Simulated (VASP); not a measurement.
# Pb (P6_3/mmc) in VASP: single point with PBEsol

Aim: the single point of Pb with PBEsol.

Everything below comes from runs of VASP 6.6.1. Logs are shortened: lines on timing, memory, paths and dates and some standing lists are left out, and cuts for length are marked.

**1. The cell of the first run**

The structure is hexagonal, space group P6_3/mmc (No. 194). Conventional cell: a = 3.434 Å, b = 3.434 Å, c = 5.803 Å, α = 90.00°, β = 90.00°, γ = 120.00°. Pb (site symmetry -6m2) has 12 Pb at 3.43 to 3.51 Å within 4.5 Å.

This isn't the form of Pb at room conditions, which is fcc.

**2. Single point, PBEsol**

The input, INCAR:

```
SYSTEM = Pb
ALGO = Normal
EDIFF = 1E-6
ENCUT = 500
GGA = PS
GGA_COMPAT = .FALSE.
ISIF = 2
ISMEAR = -1
LASPH = .TRUE.
LCHARG = .TRUE.
LELF = .TRUE.
LREAL = .FALSE.
LVHAR = .TRUE.
LWAVE = .FALSE.
NBANDS = 21
NELM = 120
PREC = Accurate
SIGMA = 0.1
```

The input, KPOINTS:

```
k-points
0
G
  13 13 7
  0 0 0
```

The input, POSCAR:

```
Pb
1.0
    3.4338269819      0.0000000000      0.0000000000
   -1.7169134910      2.9737813985      0.0000000000
    0.0000000000      0.0000000000      5.8028095546
Pb
2
Direct
    0.3333333333      0.6666666667      0.2500000000
    0.6666666667      0.3333333333      0.7500000000
```

Potentials or basis: VASP PAW PBE potentials, release 64 (Pb_d).

Command:

```console
$ cat potpaw_PBE.64/Pb_d/POTCAR > POTCAR
$ mpirun -np 1 vasp_std > vasp.out
```

OUTCAR:

```text
SYSTEM = Pb
   EDIFF = 1E-6
   ENCUT = 500
   GGA = PS
   ISIF = 2
   ISMEAR = -1
   LASPH = .TRUE.
   LREAL = .FALSE.
   NELM = 120
   PREC = Accurate

 ion  position               nearest neighbor table
   1  0.333  0.667  0.250-   2 3.51   2 3.51   2 3.51   2 3.51   2 3.51   2 3.51
   2  0.667  0.333  0.750-   1 3.51   1 3.51   1 3.51   1 3.51   1 3.51   1 3.51

  LATTYP: Found a hexagonal cell.
 ALAT       =     3.4338269819
 C/A-ratio  =     1.6898957301

  Lattice vectors:

 A1 = (   3.4338269819,   0.0000000000,   0.0000000000)
 A2 = (  -1.7169134910,   2.9737813985,   0.0000000000)
 A3 = (   0.0000000000,   0.0000000000,   5.8028095546)

Analysis of symmetry for initial positions (statically):
=====================================================================
 Subroutine PRICEL returns:
 Original cell was already a primitive cell.

 Routine SETGRP: Setting up the symmetry group for a
 hexagonal supercell.

 Subroutine GETGRP returns: Found 24 space group operations
 (whereof 12 operations were pure point group operations)
 out of a pool of 24 trial point group operations.

The static configuration has the point symmetry D_3d.
 The point group associated with its full space group is D_6h.

Analysis of symmetry for dynamics (positions and initial velocities):
=====================================================================
 Subroutine PRICEL returns:
 Original cell was already a primitive cell.

 Routine SETGRP: Setting up the symmetry group for a
 hexagonal supercell.

 Subroutine GETGRP returns: Found 24 space group operations
 (whereof 12 operations were pure point group operations)
 out of a pool of 24 trial point group operations.

The dynamic configuration has the point symmetry D_3d.
 The point group associated with its full space group is D_6h.

 Subroutine INISYM returns: Found 24 space group operations
 (whereof 12 operations are pure point group operations),
 and found     1 'primitive' translations

----------------------------------------------------------------------------------------

                                     Primitive cell

  volume of cell :      59.2551

  direct lattice vectors                    reciprocal lattice vectors
     3.433826982  0.000000000  0.000000000     0.291220264  0.168136098  0.000000000
    -1.716913491  2.973781398  0.000000000     0.000000000  0.336272196  0.000000000
     0.000000000  0.000000000  5.802809555     0.000000000  0.000000000  0.172330315

  length of vectors
[... 80 lines left out ...]
   ENCUT  =  500.0 eV  36.75 Ry    6.06 a.u.   6.26  6.26 10.58*2*pi/ulx,y,z
   NELM   =    120;   NELMIN=  2; NELMDL= -5     # of ELM steps
   EDIFF  = 0.1E-05   stopping-criterion for ELM
   LREAL  =      F    real-space projection
   EDIFFG = 0.1E-04   stopping-criterion for IOM
   NSW    =      0    number of steps for IOM
   IBRION =     -1    ionic relax: 0-MD 1-quasi-New 2-CG
   NFREE  =      0    steps in history (QN), initial steepest desc. (CG)
   ISIF   =      2    stress and relaxation
   ISYM   =      2    0-nonsym 1-usesym 2-fastsym
   POTIM  = 0.5000    time-step for ionic-motion
   TEBEG  =    0.0;   TEEND  =   0.0 temperature during run
   PSTRESS=    0.0 pullay stress
   NELECT =      28.0000    total number of electrons
   NUPDOWN=      -1.0000    fix difference up-down
   EMIN   =  10.00;   EMAX   =-10.00  energy-range for DOS
   EFERMI =   0.00;   METHOD = LEGACY
   ISMEAR =    -1;   SIGMA  =   0.10  broadening in eV -4-tet -1-fermi 0-gaus
   EFERMI_NEDOS =   21; number of points for ismear=-14 and -15
   IALGO  =     38    algorithm
   IMIX   =      4    mixing-type and parameters
     AMIX     =   0.40;   BMIX     =  1.00
     AMIX_MAG =   1.60;   BMIX_MAG =  1.00
  volume/ion in A,a.u.               =      29.63       199.94
  Fermi-wavevector in a.u.,A,eV,Ry     =   1.275124  2.409634 22.122256  1.625940
  Thomas-Fermi vector in A             =   2.407853
   LORBIT       =      0    0 simple, 1 ext, 2 COOP (PROOUT), +10 PAW based schemes
   GGA     = PS    functional components
   LHFCALC =     F    Hartree Fock is set to
   AEXX    =    0.0000 exact exchange contribution
   IVDW    =     0    specifies the selected vdW correction
   LEPSILON=     F    determine dielectric tensor
   LRPA    =     F    only Hartree local field effects (RPA)
 non-spin polarized calculation
  energy-cutoff  :      500.00
  volume of cell :       59.26
 maximum number of plane-waves:      1533
 NGX is ok and might be reduce to    28

 number of electron      27.9999997 magnetization

 Free energy of the ion-electron system (eV)
  ---------------------------------------------------
  ext. energy  EPLUGINS =         0.00000000
  ---------------------------------------------------
  free energy    TOTEN  =        -7.98547648 eV

  energy without entropy =       -7.95113406  energy(sigma->0) =       -7.96830527

 E-fermi :   7.3120     XC(G=0): -10.4539

 val. band max:        7.2888734757   @ k =   0.4615  -0.0000   0.1429
 cond. band min:       7.3694915589   @ k =   0.3077   0.0000   0.2857
 fundamental gap:      0.0806180832
 Fermi energy:         7.3120466067

 k-point     1 :       0.0000    0.0000    0.0000
  band No.  band energies     occupation
      1      -9.6883      2.00000
      2      -9.6690      2.00000
      3      -9.6385      2.00000
      4      -9.6385      2.00000
      5      -9.6183      2.00000
      6      -9.6183      2.00000
[... 565 lines left out ...]
     20      17.4154      0.00000
     21      17.4773      0.00000

 [... further k-points ...]

------------------------ aborting loop because EDIFF is reached ----------------------------------------

  FORCE on cell =-STRESS in cart. coord.  units (eV):
  Direction    XX          YY          ZZ          XY          YZ          ZX
  --------------------------------------------------------------------------------------
  -------------------------------------------------------------------------------------
  Total        0.1798091      0.1798091      0.1885630     -0.0000000      0.0000000     -0.0000000
  in kB        4.8617930      4.8617930      5.0984857     -0.0000000      0.0000000     -0.0000000
  external PRESSURE =       4.9406906 kB  Pullay stress =       0.0000000 kB

 VOLUME and BASIS-vectors are now :
 -----------------------------------------------------------------------------
  energy-cutoff  :      500.00
  volume of cell :       59.26
      direct lattice vectors                 reciprocal lattice vectors
     3.433826982  0.000000000  0.000000000     0.291220264  0.168136098  0.000000000
    -1.716913491  2.973781398  0.000000000     0.000000000  0.336272196  0.000000000
     0.000000000  0.000000000  5.802809555     0.000000000  0.000000000  0.172330315

 POSITION                                       TOTAL-FORCE (eV/Angst)
 -----------------------------------------------------------------------------------
     -0.00000      1.98252      1.45070         0.000000     -0.000000      0.000000
      1.71691      0.99126      4.35211        -0.000000      0.000000      0.000000
 -----------------------------------------------------------------------------------
    total drift:                               -0.000000      0.000000      0.000000

  FREE ENERGIE OF THE ION-ELECTRON SYSTEM (eV)
  ---------------------------------------------------
  free  energy   TOTEN  =        -7.9854764799 eV

  energy  without entropy=       -7.9511340648  energy(sigma->0) =       -7.96830527
```

OSZICAR:

```text
N       E                     dE             d eps       ncg     rms          rms(c)
DAV:   1     0.291536098800E+03    0.29154E+03   -0.14041E+04  3536   0.159E+03
DAV:   2     0.124267967814E+02   -0.27911E+03   -0.27293E+03  3548   0.403E+02
DAV:   3    -0.738909497504E+01   -0.19816E+02   -0.19618E+02  4258   0.133E+02
DAV:   4    -0.799268078592E+01   -0.60359E+00   -0.60333E+00  4265   0.264E+01
DAV:   5    -0.802192148789E+01   -0.29241E-01   -0.29240E-01  4823   0.529E+00    0.853E-01
DAV:   6    -0.799320475033E+01    0.28717E-01   -0.50079E-02  4796   0.308E+00    0.398E-01
DAV:   7    -0.798596596056E+01    0.72388E-02   -0.18152E-02  4887   0.178E+00    0.130E-01
DAV:   8    -0.798547897738E+01    0.48698E-03   -0.10010E-03  4757   0.442E-01    0.132E-02
DAV:   9    -0.798547658549E+01    0.23919E-05   -0.36136E-05  4973   0.896E-02    0.616E-03
DAV:  10    -0.798547647990E+01    0.10559E-06   -0.22111E-06  3449   0.193E-02
   1 F= -.79854765E+01 E0= -.79683053E+01  d E =-.343424E-01
```

Wall time 53 s (1 thread of Intel Xeon (Emerald Rapids), shared host); peak memory 0.22 GiB.

What came out:

```yaml
Free_energy: -7.9855 eV
Pressure: 0.5 GPa
Band_gap_on_the_k_mesh: zero (bands 14 and 15 overlap by 7.63 eV)
```

Caveat: the PAW data sets were made with another functional, which shifts forces and pressure a little; spin-orbit coupling is left out, which moves the levels of the heavy elements.

The gap in the log of VASP goes by the Fermi energy; the results here count the filled bands.